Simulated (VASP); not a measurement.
Here is a VASP 6.6.1 calculation.

File INCAR:

```
PREC = Accurate
ENCUT = 400
EDIFF = 1E-6
ISMEAR = 0
SIGMA = 0.05
LREAL = F
LASPH = T
NELM = 120
ALGO = Normal
ISIF = 2
LWAVE = F
LCHARG = F
LDIPOL = T
IDIPOL = 3
DIPOL = 0.5 0.5 0.374
GGA = PE
IVDW = 12
NBANDS = 16
GGA_COMPAT = F
NELMDL = -8
```

The input KPOINTS:

```
regular mesh
0
Gamma
  9 9 1
```

POSCAR

```
AlAs
1.0
    4.0381638297      0.0000000000      0.0000000000
   -2.0190819148      3.4971524611      0.0000000000
    0.0000000000      0.0000000000     18.4172773816
Al As
2 2
Direct
    0.3333333333      0.6666666667      0.2692384215
    0.8888888889      1.4444444444      0.5042698326
    0.6666666667      0.3333333333      0.2443357890
    1.2222222222      1.1111111111      0.4793672000
```

Potentials or basis: VASP PAW PBE potentials, release 64 (Al, As).

Launch:

```sh
$ cat potpaw_PBE.64/Al/POTCAR potpaw_PBE.64/As/POTCAR > POTCAR
$ mpirun -np 1 vasp_std > vasp.out
```

Problem. What does it give for the dispersion energy per atom?

Solution. -0.175 eV.

Problem. What does it give for the band gap on the k mesh?

Solution. 1.08 eV (least direct gap 1.38 eV).

Problem. What does it give for the largest force?

Solution. 0.112 eV/Å.

Forces on the atoms (eV/Å):
```
Al  -0.020 -0.011  0.109
Al   0.001  0.001 -0.046
As   0.050  0.029  0.019
As  -0.031 -0.018 -0.082
```

Caveat: the cell differs from its parent crystal (layers slid over each other).

Run time: the PBE+D3(BJ) single point behind this (4 atoms in its input) took 2.7 min of wall time on one MPI rank of Intel Xeon 8481C. The host was shared with other jobs, which can slow a run.
